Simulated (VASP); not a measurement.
## NiO2: single point with r2SCAN

The system is NiO2.

```
CELL_PARAMETERS angstrom
2.40443 -1.38828 -0.00131
2.40443 1.38828 -0.00131
-1.58800 0.00000 4.61337
ATOMIC_POSITIONS crystal
Ni 0.00000 0.00000 0.00000
O 0.73399 0.73399 0.20358
O 0.26601 0.26601 0.79642
```

| Item | Value |
| --- | --- |
| Program | VASP 6.6.1 |
| Task | single point |
| Functional | r2SCAN |
| Potentials or basis | VASP PAW PBE potentials, release 64 (Ni_sv_GW, O) |
| Cutoff | 660 eV |
| k mesh | 12 × 12 × 6 |
| Occupations | gaussian, width 0.02 eV |
| Spin | no spin polarisation |

```json
{"Pressure": "-0.3 GPa", "Largest force": "0.061 eV/Å", "Band gap on the k mesh": "1.46 eV (least direct gap 1.67 eV)"}
```

Forces in eV/Å, atoms in the order of the input:
```
Ni   0.000  0.000  0.000
O    0.000  0.000  0.061
O    0.000  0.000 -0.061
```

Stress tensor (GPa, compression positive):
```
 0.01  0.00 -0.01
 0.00 -0.02  0.00
-0.01  0.00 -0.86
```

Levels at points of the mesh, in eV from the valence-band top:
```
           k point  band 12  band 13  band 14  band 15  band 16  band 17  band 18  band 19
(0.00, 0.00, 0.00)    -0.88    -0.88    -0.57    -0.46     2.77     2.77     8.82    12.28
(0.50, 0.00, 0.00)    -2.01    -1.84    -1.77    -1.09     1.95     2.63    14.08    14.76
(0.50, 0.50, 0.00)    -2.01    -1.79    -1.59    -1.20     2.22     2.71    13.07    13.50
(0.00, 0.00, 0.50)    -1.87    -0.92    -0.92    -0.13     2.79     2.79    11.08    11.11
(0.50, 0.00, 0.50)    -2.01    -1.79    -1.58    -1.20     2.22     2.71    13.07    13.51
(0.50, 0.50, 0.50)    -2.01    -1.83    -1.77    -1.09     1.95     2.63    14.10    14.76
```

Wall time 5.2 min on 1 thread of Intel(R) Xeon(R) 6975P-C (Granite Rapids), on a shared host, peak memory 0.38 GiB.

Caveat: the PAW data sets were made with another functional, which shifts forces and pressure a little. r2SCAN opens gaps a little over a GGA but as a rule still falls short of measured ones.
